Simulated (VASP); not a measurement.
## Sb: relaxation of cell and atoms with PBE+D3(BJ)

Crystal: Sb.

```
CELL_PARAMETERS angstrom
4.32320 2.49600 -3.68019
0.00000 -4.99201 -3.68019
-4.32320 2.49600 -3.68019
ATOMIC_POSITIONS crystal
Sb 0.76380 0.26380 0.26380
Sb 0.26380 0.26380 0.76380
Sb 0.26380 0.76380 0.26380
Sb 0.76380 0.76380 0.76380
Sb 0.23620 0.73620 0.73620
Sb 0.73620 0.73620 0.23620
Sb 0.73620 0.23620 0.73620
Sb 0.23620 0.23620 0.23620
```

| Item | Value |
| --- | --- |
| Program | VASP 6.6.1 |
| Task | relaxation of cell and atoms |
| Functional | PBE |
| Dispersion | D3(BJ) |
| Potentials or basis | VASP PAW PBE potentials, release 64 (Sb) |
| Cutoff | 500 eV |
| k mesh | 6 × 6 × 6 |
| Occupations | gaussian, width 0.1 eV |
| Spin | no spin polarisation |
| Dipole correction | no |
| Further INCAR settings | ALGO = Normal; EDIFF = 1e-07; IBRION = 2; EDIFFG = -0.015; NSW = 80; ISIF = 3 |

The relaxed volume is 29.89 Å³/atom, the relaxed cell is a = 6.210 Å, b = 6.210 Å, c = 6.210 Å, α = 88.26°, β = 88.26°, γ = 88.26° and the space group after relaxing (to 0.1 Å) is R-3m (No. 166). The energy gained by relaxing is 0.1 meV/atom and the ionic steps are 4. The pressure after relaxing is 0.0 GPa, the largest force after relaxing is 0.014 eV/Å and the band gap on the k mesh is zero (bands 20 and 21 overlap by 0.24 eV). The dispersion energy per atom is -0.478 eV.

Forces in eV/Å, atoms in the order of the input:
```
Sb   0.000  0.000 -0.014
Sb   0.000  0.000 -0.014
Sb   0.000  0.000 -0.014
Sb   0.000  0.000 -0.014
Sb   0.000  0.000  0.014
Sb   0.000  0.000  0.014
Sb   0.000  0.000  0.014
Sb   0.000  0.000  0.014
```

The path:
| step | energy change (eV) | largest force (eV/Å) | pressure (GPa) | volume (Å³) |
| --- | --- | --- | --- | --- |
| 1 | 0.0000 | 0.0098 | 0.12 | 238.27 |
| 2 | -0.0004 | 0.0219 | -0.05 | 239.03 |
| 3 | -0.0004 | 0.0224 | -0.05 | 239.05 |
| 4 | -0.0007 | 0.0137 | -0.03 | 239.15 |

Final structure:
```yaml
crystal:
  lattice:
    - [4.32373, 2.49631, -3.69282]
    - [0.00000, -4.99261, -3.69282]
    - [-4.32373, 2.49631, -3.69282]
  atoms:
    - { symbol: Sb, position: [0.76397, 0.26397, 0.26397] }
    - { symbol: Sb, position: [0.26397, 0.26397, 0.76397] }
    - { symbol: Sb, position: [0.26397, 0.76397, 0.26397] }
    - { symbol: Sb, position: [0.76397, 0.76397, 0.76397] }
    - { symbol: Sb, position: [0.23603, 0.73603, 0.73603] }
    - { symbol: Sb, position: [0.73603, 0.73603, 0.23603] }
    - { symbol: Sb, position: [0.73603, 0.23603, 0.73603] }
    - { symbol: Sb, position: [0.23603, 0.23603, 0.23603] }
```

Levels at points of the mesh, in eV from the Fermi level:
| k point | band 18 | band 19 | band 20 | band 21 | band 22 | band 23 |
| --- | --- | --- | --- | --- | --- | --- |
| (0.00, 0.00, 0.00) | -1.95 | -1.77 | -1.77 | 1.66 | 1.66 | 1.66 |
| (0.50, 0.00, 0.00) | -1.96 | -0.50 | -0.50 | 0.63 | 0.63 | 2.29 |
| (0.50, 0.50, 0.00) | -1.43 | -0.92 | -0.92 | 0.71 | 0.71 | 0.88 |
| (0.50, 0.50, 0.50) | -0.27 | -0.27 | -0.27 | -0.12 | -0.12 | -0.12 |

Run time: 12 min on 1 thread of Oxide Virtual Turin-like Processor, with other jobs on the host, peak memory 0.38 GiB.

Caveat: the highest band is partly filled, so the run has too few bands; spin-orbit coupling is left out, which moves the levels of the heavy elements. Zero-point motion and thermal expansion aren't in these numbers.
